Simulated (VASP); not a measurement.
# Ge3Se2 (R-3c) in VASP: single point with PBE

Aim: the single point of Ge3Se2 with PBE.

Program: VASP 6.6.1. These are calculated values, not measurements. Logs are shortened: lines on timing, memory, paths and dates and some standing lists are left out, and cuts for length are marked.

**1. The cell of the first run**

Symmetry: R-3c, No. 167, trigonal system. Conventional cell: a = 6.483 Å, b = 6.483 Å, c = 17.700 Å, α = 90.00°, β = 90.00°, γ = 120.00°. Ge (site symmetry 2) has 4 Se at 2.53 to 2.69 Å within 3.3 Å. Within 3.3 Å of Se (site symmetry 3) lie 6 Ge at 2.53 to 2.69 Å.

**2. Single point, PBE**

File INCAR:

```
ALGO     = Normal         # electronic algorithm
EDIFF    = 1E-6           # SCF threshold, eV
ENCUT    = 500            # plane-wave cutoff, eV
GGA      = PE             # functional
GGA_COMPAT= False        
ISIF     = 2              # what is computed and relaxed
ISMEAR   = 0              # smearing method
LASPH    = True           # aspherical terms in the spheres
LCHARG   = False          # write CHGCAR
LREAL    = False          # projectors in reciprocal space
LWAVE    = False          # write WAVECAR
NBANDS   = 65             # bands
NELM     = 120            # most SCF steps
PREC     = Accurate       # precision mode
SIGMA    = 0.1            # smearing width, eV
```

File KPOINTS:

```
k-points
0
Gamma
  3 3 3
```

File POSCAR:

```
Ge3Se2
1.0
    3.2415564325      1.8715134788      5.9001194936
   -3.2415564325      1.8715134788      5.9001194936
    0.0000000000     -3.7430269578      5.9001194936
Ge Se
6 4
Direct
    0.0562500000      0.4437500000      0.7500000000
    0.7500000000      0.0562500000      0.4437500000
    0.4437500000      0.7500000000      0.0562500000
    0.9437500000      0.5562500000      0.2500000000
    0.2500000000      0.9437500000      0.5562500000
    0.5562500000      0.2500000000      0.9437500000
    0.8521800000      0.8521800000      0.8521800000
    0.6478200000      0.6478200000      0.6478200000
    0.1478200000      0.1478200000      0.1478200000
    0.3521800000      0.3521800000      0.3521800000
```

Potentials or basis: VASP PAW PBE potentials, release 64 (Ge_d, Se).

On the command line:

```console
cat potpaw_PBE.64/Ge_d/POTCAR potpaw_PBE.64/Se/POTCAR > POTCAR
mpirun -np 1 vasp_std > vasp.out
```

OUTCAR:

```text
EDIFF = 1E-6
   ENCUT = 500
   GGA = PE
   ISIF = 2
   ISMEAR = 0
   LASPH = True
   LREAL = False
   NELM = 120
   PREC = Accurate

 ion  position               nearest neighbor table
   1  0.056  0.444  0.750-   9 2.53  10 2.53   7 2.69   8 2.69
   2  0.750  0.056  0.444-   9 2.53  10 2.53   8 2.69   7 2.69
   3  0.444  0.750  0.056-  10 2.53   9 2.53   7 2.69   8 2.69
   4  0.944  0.556  0.250-   7 2.53   8 2.53   9 2.69  10 2.69
   5  0.250  0.944  0.556-   7 2.53   8 2.53  10 2.69   9 2.69
   6  0.556  0.250  0.944-   8 2.53   7 2.53   9 2.69  10 2.69
   7  0.852  0.852  0.852-   5 2.53   4 2.53   6 2.53   3 2.69   2 2.69   1 2.69
   8  0.648  0.648  0.648-   6 2.53   4 2.53   5 2.53   2 2.69   3 2.69   1 2.69
   9  0.148  0.148  0.148-   2 2.53   1 2.53   3 2.53   6 2.69   5 2.69   4 2.69
  10  0.352  0.352  0.352-   3 2.53   1 2.53   2 2.53   5 2.69   6 2.69   4 2.69

  LATTYP: Found a trigonal (rhomboedric) cell.
 ALAT       =     6.9872498771
 COS(alpha) =     0.5695481095

  Lattice vectors:

 A1 = (   3.2415564325,   1.8715134788,   5.9001194936)
 A2 = (  -3.2415564325,   1.8715134788,   5.9001194936)
 A3 = (   0.0000000000,  -3.7430269578,   5.9001194936)

Analysis of symmetry for initial positions (statically):
=====================================================================
 Subroutine PRICEL returns:
 Original cell was already a primitive cell.

 Routine SETGRP: Setting up the symmetry group for a
 trigonal (rhombohedral) supercell.

 Subroutine GETGRP returns: Found 12 space group operations
 (whereof  6 operations were pure point group operations)
 out of a pool of 12 trial point group operations.

The static configuration has the point symmetry S_6 .
 The point group associated with its full space group is D_3d.

Analysis of symmetry for dynamics (positions and initial velocities):
=====================================================================
 Subroutine PRICEL returns:
 Original cell was already a primitive cell.

 Routine SETGRP: Setting up the symmetry group for a
 trigonal (rhombohedral) supercell.

 Subroutine GETGRP returns: Found 12 space group operations
 (whereof  6 operations were pure point group operations)
 out of a pool of 12 trial point group operations.

The dynamic configuration has the point symmetry S_6 .
 The point group associated with its full space group is D_3d.

 Subroutine INISYM returns: Found 12 space group operations
 (whereof  6 operations are pure point group operations),
 and found     1 'primitive' translations

----------------------------------------------------------------------------------------

                                     Primitive cell

  volume of cell :     214.7626

  direct lattice vectors                    reciprocal lattice vectors
     3.241556432  1.871513479  5.900119494     0.154246890  0.089054484  0.056496031
    -3.241556432  1.871513479  5.900119494    -0.154246890  0.089054484  0.056496031
     0.000000000 -3.743026958  5.900119494     0.000000000 -0.178108967  0.056496031

  length of vectors
     6.987249877  6.987249877  6.987249877     0.186854504  0.186854504  0.186854504

  position of ions in fractional coordinates (direct lattice)
     0.056250000  0.443750000  0.750000000
     0.750000000  0.056250000  0.443750000
     0.443750000  0.750000000  0.056250000
     0.943750000  0.556250000  0.250000000
     0.250000000  0.943750000  0.556250000
     0.556250000  0.250000000  0.943750000
     0.852180000  0.852180000  0.852180000
     0.647820000  0.647820000  0.647820000
     0.147820000  0.147820000  0.147820000
     0.352180000  0.352180000  0.352180000

  ion indices of the primitive-cell ions
   primitive index   ion index
                 1           1
                 2           2
                 3           3
                 4           4
                 5           5
                 6           6
                 7           7
                 8           8
                 9           9
                10          10

----------------------------------------------------------------------------------------

 KPOINTS: k-points

Automatic generation of k-mesh.
 Grid dimensions read from file:
 generate k-points for:    3    3    3

 Generating k-lattice:

  Cartesian coordinates                     Fractional coordinates (reciprocal lattice)
     0.051415630  0.029684828  0.018832010     0.333333333  0.000000000  0.000000000
    -0.051415630  0.029684828  0.018832010     0.000000000  0.333333333  0.000000000
     0.000000000 -0.059369656  0.018832010     0.000000000  0.000000000  0.333333333

  Length of vectors
     0.062284835  0.062284835  0.062284835

  Shift w.r.t. Gamma in fractional coordinates (k-lattice)
     0.000000000  0.000000000  0.000000000

 Subroutine IBZKPT returns following result:
 ===========================================

 Found      6 irreducible k-points:

 Following reciprocal coordinates:
            Coordinates               Weight
  0.000000  0.000000  0.000000      1.000000
  0.333333  0.000000 -0.000000      6.000000
  0.333333  0.333333 -0.000000      6.000000
 -0.333333  0.333333  0.000000      6.000000
  0.333333  0.333333  0.333333      2.000000
 -0.333333  0.333333  0.333333      6.000000
   k-points           NKPTS =      6   k-points in BZ     NKDIM =      6   number of bands    NBANDS=     65
   number of dos      NEDOS =    301   number of ions     NIONS =     10
   total plane-waves  NPLWV = 157464
   dimension x,y,z NGX =    54 NGY =   54 NGZ =   54
   dimension x,y,z NGXF=   108 NGYF=  108 NGZF=  108
   ions per type =               6   4
   NGX,Y,Z   is equivalent  to a cutoff of  12.85, 12.85, 12.85 a.u.
   NGXF,Y,Z  is equivalent  to a cutoff of  25.70, 25.70, 25.70 a.u.
 SYSTEM =  unknown system
   PREC   = accura    normal or accurate (medium, high low for compatibility)
   ISTART =      0    job   : 0-new  1-cont  2-samecut
   ICHARG =      2    charge: 1-file 2-atom 10-const
   ISPIN  =      1    spin polarized calculation?
   LNONCOLLINEAR =      F non collinear calculations
   LSORBIT =      F    spin-orbit coupling
   LASPH  =      T    aspherical Exc in radial PAW
   ENCUT  =  500.0 eV  36.75 Ry    6.06 a.u.  12.74 12.74 12.74*2*pi/ulx,y,z
   NELM   =    120;   NELMIN=  2; NELMDL= -5     # of ELM steps
   EDIFF  = 0.1E-05   stopping-criterion for ELM
   LREAL  =      F    real-space projection
   EDIFFG = 0.1E-04   stopping-criterion for IOM
   NSW    =      0    number of steps for IOM
   IBRION =     -1    ionic relax: 0-MD 1-quasi-New 2-CG
   NFREE  =      0    steps in history (QN), initial steepest desc. (CG)
   ISIF   =      2    stress and relaxation
   ISYM   =      2    0-nonsym 1-usesym 2-fastsym
   POTIM  = 0.5000    time-step for ionic-motion
   TEBEG  =    0.0;   TEEND  =   0.0 temperature during run
   PSTRESS=    0.0 pullay stress
   NELECT =     108.0000    total number of electrons
   NUPDOWN=      -1.0000    fix difference up-down
   EMIN   =  10.00;   EMAX   =-10.00  energy-range for DOS
   EFERMI =   0.00;   METHOD = LEGACY
   ISMEAR =     0;   SIGMA  =   0.10  broadening in eV -4-tet -1-fermi 0-gaus
   EFERMI_NEDOS =   21; number of points for ismear=-14 and -15
   IALGO  =     38    algorithm
   IMIX   =      4    mixing-type and parameters
     AMIX     =   0.40;   BMIX     =  1.00
     AMIX_MAG =   1.60;   BMIX_MAG =  1.00
  volume/ion in A,a.u.               =      21.48       144.93
  Fermi-wavevector in a.u.,A,eV,Ry     =   1.301857  2.460153 23.059577  1.694831
  Thomas-Fermi vector in A             =   2.432963
   LORBIT       =      0    0 simple, 1 ext, 2 COOP (PROOUT), +10 PAW based schemes
   GGA     = PE    functional components
   LHFCALC =     F    Hartree Fock is set to
   AEXX    =    0.0000 exact exchange contribution
   IVDW    =     0    specifies the selected vdW correction
   LEPSILON=     F    determine dielectric tensor
   LRPA    =     F    only Hartree local field effects (RPA)
 non-spin polarized calculation
 Gauss-broadening in eV      SIGMA  =   0.10
  energy-cutoff  :      500.00
  volume of cell :      214.76
 maximum number of plane-waves:      5457
 NGX is ok and might be reduce to    54

 number of electron     108.0000005 magnetization

 Free energy of the ion-electron system (eV)
  ---------------------------------------------------
  ext. energy  EPLUGINS =         0.00000000
  ---------------------------------------------------
  free energy    TOTEN  =       -36.19805673 eV

  energy without entropy =      -36.15583855  energy(sigma->0) =      -36.17694764

 E-fermi :   5.7790     XC(G=0): -10.2572

 val. band max:        5.7215926767   @ k =   0.3333   0.0000  -0.0000
 cond. band min:       5.7917706312   @ k =   0.3333   0.3333  -0.0000
 fundamental gap:      0.0701779545
 Fermi energy:         5.7790488142

 k-point     1 :       0.0000    0.0000    0.0000
  band No.  band energies     occupation
      1     -19.2859      2.00000
      2     -19.2669      2.00000
      3     -19.2669      2.00000
      4     -19.2651      2.00000
      5     -19.2651      2.00000
      6     -19.2622      2.00000
[... 57 lines left out ...]
     64       9.1243      0.00000
     65       9.9349      0.00000

 k-point     2 :       0.3333    0.0000   -0.0000
  band No.  band energies     occupation
      1     -19.2816      2.00000
      2     -19.2711      2.00000
      3     -19.2685      2.00000
      4     -19.2681      2.00000
      5     -19.2636      2.00000
      6     -19.2629      2.00000
[... 261 lines left out ...]
     64       9.3528      0.00000
     65       9.3529      0.00000

 k-point     6 :      -0.3333    0.3333    0.3333
  band No.  band energies     occupation
      1     -19.2770      2.00000
      2     -19.2756      2.00000
      3     -19.2712      2.00000
      4     -19.2669      2.00000
      5     -19.2666      2.00000
      6     -19.2641      2.00000
[... 57 lines left out ...]
     64       9.3886      0.00000
     65       9.4283      0.00000

------------------------ aborting loop because EDIFF is reached ----------------------------------------

  FORCE on cell =-STRESS in cart. coord.  units (eV):
  Direction    XX          YY          ZZ          XY          YZ          ZX
  --------------------------------------------------------------------------------------
  -------------------------------------------------------------------------------------
  Total       17.6801015     17.6801015     12.5500892     -0.0000000     -0.0000000      0.0000000
  in kB      131.8975515    131.8975514     93.6265008     -0.0000000     -0.0000000      0.0000000
  external PRESSURE =     119.1405346 kB  Pullay stress =       0.0000000 kB

 VOLUME and BASIS-vectors are now :
 -----------------------------------------------------------------------------
  energy-cutoff  :      500.00
  volume of cell :      214.76
      direct lattice vectors                 reciprocal lattice vectors
     3.241556432  1.871513479  5.900119494     0.154246890  0.089054484  0.056496031
    -3.241556432  1.871513479  5.900119494    -0.154246890  0.089054484  0.056496031
     0.000000000 -3.743026958  5.900119494     0.000000000 -0.178108967  0.056496031

 POSITION                                       TOTAL-FORCE (eV/Angst)
 -----------------------------------------------------------------------------------
     -1.25610     -1.87151      7.37515        -0.422066     -0.000000      0.000000
      2.24883     -0.15206      7.37515         0.211033     -0.365520      0.000000
     -0.99273      2.02357      7.37515         0.211033      0.365520      0.000000
      1.25610      1.87151     10.32521         0.422066     -0.000000      0.000000
     -2.24883      0.15206     10.32521        -0.211033      0.365520      0.000000
      0.99273     -2.02357     10.32521        -0.211033     -0.365520      0.000000
      0.00000     -0.00000     15.08389         0.000000      0.000000     -0.661249
      0.00000     -0.00000     11.46665         0.000000     -0.000000      0.661249
      0.00000     -0.00000      2.61647         0.000000     -0.000000      0.661249
      0.00000     -0.00000      6.23371         0.000000      0.000000     -0.661249
 -----------------------------------------------------------------------------------
    total drift:                                0.000000     -0.000000     -0.000000

  FREE ENERGIE OF THE ION-ELECTRON SYSTEM (eV)
  ---------------------------------------------------
  free  energy   TOTEN  =       -36.1980567277 eV

  energy  without entropy=      -36.1558385497  energy(sigma->0) =      -36.17694764
```

It took 2.5 min on 1 thread of Intel Xeon (Emerald Rapids), shared host; peak memory 0.41 GiB.

What came out:

```
Free energy            : -36.1981 eV
Pressure               : 11.9 GPa
Largest force          : 0.661 eV/Å
Band gap on the k mesh : zero (bands 54 and 55 overlap by 0.84 eV)
```

Forces on the atoms (eV/Å):
```
Ge  -0.422  0.000  0.000
Ge   0.211 -0.366  0.000
Ge   0.211  0.366  0.000
Ge   0.422  0.000  0.000
Ge  -0.211  0.366  0.000
Ge  -0.211 -0.366  0.000
Se   0.000  0.000 -0.661
Se   0.000  0.000  0.661
Se   0.000  0.000  0.661
Se   0.000  0.000 -0.661
```

Caveat: the k points lie up to 0.39 Å⁻¹ apart, too coarse for converged energies and pressures of a metal.

The gap in the log of VASP goes by the Fermi energy; the results here count the filled bands.